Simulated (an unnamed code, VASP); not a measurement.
Two plane-wave programs on MnSb

File INCAR:

```
PREC = Accurate
ENCUT = 680
EDIFF = 1E-6
ISMEAR = -1
SIGMA = 0.05
LREAL = False
LASPH = True
NELM = 200
ALGO = Normal
ISIF = 2
LWAVE = False
LCHARG = False
ISPIN = 2
MAGMOM = 0 0 4 4
LORBIT = 11
NUPDOWN = 8.0
LMAXMIX = 4
GGA = PS
NBANDS = 42
GGA_COMPAT = False
```

KPOINTS

```
Automatic mesh
0
Gamma
  6 6 4
```

Contents of POSCAR:

```
MnSb
1.0
    4.1500000000      0.0000000000      0.0000000000
   -2.0750000000      3.5940054257      0.0000000000
    0.0000000000      0.0000000000      5.7800000000
Sb Mn
2 2
Direct
    0.6666666667      0.3333333333      0.7500000000
    0.3333333333      0.6666666667      0.2500000000
    0.0000000000      0.0000000000      0.5000000000
    0.0000000000      0.0000000000      0.0000000000
```

File input.yaml:

```yaml
crystal:
  lattice:
    - [4.15, 0.0, 0.0]
    - [-2.075, 3.5940054257, 0.0]
    - [0.0, 0.0, 5.78]
  atoms:
    - { symbol: Sb, position: [0.6666666667, 0.3333333333, 0.75] }
    - { symbol: Sb, position: [0.3333333333, 0.6666666667, 0.25] }
    - { symbol: Mn, position: [0.0, 0.0, 0.5], spin: 4.0 }
    - { symbol: Mn, position: [0.0, 0.0, 0.0], spin: 4.0 }
hamiltonian:
  xc: pbesol
  pseudopotentials: { kind: paw }
magnetization:
  spin_polarized: true
  initial_magnetization: 8.0
  spin_locking: { lock_magnetization: hard }
kpoints:
  mp_grid: { grid: [6, 6, 4] }
scf:
  occupations: { method: fermi_dirac, width: 0.05 }
  lower_state_search: "off"
output:
  forces: true
  stress: true
  eigenvalues: true
  write_density: true
  write_potential: true
  elf: true
  volumetric_format: npy
```

Alike in both runs: task single point; functional PBEsol; k mesh 6 × 6 × 4; occupations fermi-dirac, width 0.05 eV; collinear spin; fixed moment 8 μB.

|  | VASP | unnamed code |
| --- | --- | --- |
| version | VASP 6.6.1 | unnamed code |
| potentials or method | VASP PAW PBE potentials, release 64 (Sb_d_GW, Mn_sv) | unnamed-code PAW |
| plane-wave cutoff (eV) | 680 | 420 |
| valence electrons in the cell | 60 | 60 |

|  | VASP | unnamed code | unnamed code less VASP |
| --- | --- | --- | --- |
| pressure (GPa) | -2.2 | -2.0 | +0.21 |
| traceless stress, the component that is largest in VASP (GPa) | 0.17 | 0.19 | +0.019 |
| net moment per atom (μB) | 2.00 | 2.00 | 0.000 |
| size of the moment on the site where the two differ most (μB) | 3.57 | 3.81 | +0.235 |

VASP's potentials were made for PBE, not for PBEsol. Site moments also hang on the region over which each program counts them. With one functional, cell and mesh, what is left measures potentials, basis and numerics.

Spin-orbit coupling is off throughout.

Time and hardware:

- unnamed code: 1.8 s of wall time on 2 threads of an AMD EPYC 9R45 (Zen 5), started by `dft run input.yaml --threads 2 --pin off --max-ram 5632MiB --backend cpu --events-out ev --progress --plain --runs-dir out`.

Each time is that of a single run on a shared host, so it is rough. A run may also have computed things that aren't shown. The unnamed code was a development build. These times show the scale of the cost.
